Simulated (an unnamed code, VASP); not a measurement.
PbS in VASP and in the unnamed code

The input INCAR:

```
SYSTEM = PbS
PREC = Accurate
ENCUT = 520
EDIFF = 1E-6
ISMEAR = -1
SIGMA = 0.05
LREAL = .False.
LASPH = .True.
NELM = 100
ALGO = Normal
ISIF = 2
LWAVE = .False.
LCHARG = .False.
GGA = RE
NBANDS = 28
```

File KPOINTS:

```
regular mesh
0
Gamma
  7 7 6
  0 0 0
```

Contents of POSCAR:

```
PbS
1.0
    2.1073236324     -6.0701387599      0.0000000000
    2.1073236324      6.0701387599      0.0000000000
    0.0000000000      0.0000000000      4.3356342523
Pb S
2 2
Direct
    0.1305633500      0.8694366500      0.2500000000
    0.8694366500      0.1305633500      0.7500000000
    0.3547970900      0.6452029100      0.2500000000
    0.6452029100      0.3547970900      0.7500000000
```

File input.yaml:

```yaml
crystal:
  lattice:
    - [2.1073236324, -6.0701387599, 0.0]
    - [2.1073236324, 6.0701387599, 0.0]
    - [0.0, 0.0, 4.3356342523]
  atoms:
    - { symbol: Pb, position: [0.13056335, 0.86943665, 0.25] }
    - { symbol: Pb, position: [0.86943665, 0.13056335, 0.75] }
    - { symbol: S, position: [0.35479709, 0.64520291, 0.25] }
    - { symbol: S, position: [0.64520291, 0.35479709, 0.75] }
hamiltonian:
  xc: revpbe
  pseudopotentials: { kind: paw }
kpoints:
  mp_grid: { grid: [7, 7, 6] }
scf:
  occupations: { method: fermi_dirac, width: 0.05 }
output:
  forces: true
  stress: true
  eigenvalues: true
  write_density: true
  write_potential: true
  elf: true
  volumetric_format: npy
```

Alike in both runs: task single point; functional revPBE; k mesh 7 × 7 × 6; occupations fermi-dirac, width 0.05 eV; no spin polarisation.

```csv
,VASP,unnamed code
version,VASP 6.6.1,unnamed code
potentials or method,"VASP PAW PBE potentials, release 64 (Pb_d, S)",unnamed-code PAW
plane-wave cutoff (eV),520,420
valence electrons in the cell,40,40
```

|  | VASP | unnamed code | unnamed code less VASP |
| --- | --- | --- | --- |
| gap on the k mesh at the Fermi level (eV) | 1.38 | 1.39 | +0.001 |
| least direct gap on the mesh (eV) | 1.49 | 1.49 | -0.001 |
| pressure (GPa) | 0.3 | 0.4 | +0.07 |
| traceless stress, the component that is largest in VASP (GPa) | 0.28 | 0.29 | +0.012 |
| rms of the force components (eV/Å) | 0.060 | 0.057 | -0.0028 |

VASP's potentials were made for PBE, not for revPBE. Atom by atom the forces differ by 0.003 eV/Å (rms over components). The functional is the same, so the differences come from potentials, cutoffs and numerics.

Spin-orbit coupling is off throughout. Noted on the unnamed code's run: odd divisions of the mesh miss points on the zone boundary, where band edges often lie, so the gap on the mesh can be too wide.

How long it took:

|  | VASP | unnamed code |
| --- | --- | --- |
| wall time | not given | 5.9 s |
| run on | 1 core | 2 threads |
| processor | AMD EPYC 9R45 (Zen 5) | Arm Neoverse V2 |
| launch command | `mpirun -np 1 vasp_std > vasp.out` | `dft run input.yaml --threads 2 --pin off --max-ram 5120MiB --backend cpu --events-out ev --progress --plain --runs-dir out` |

Each time is that of a single run on a host shared with other jobs, which can slow it. A time includes anything else that the run computed. The unnamed code was a development build.
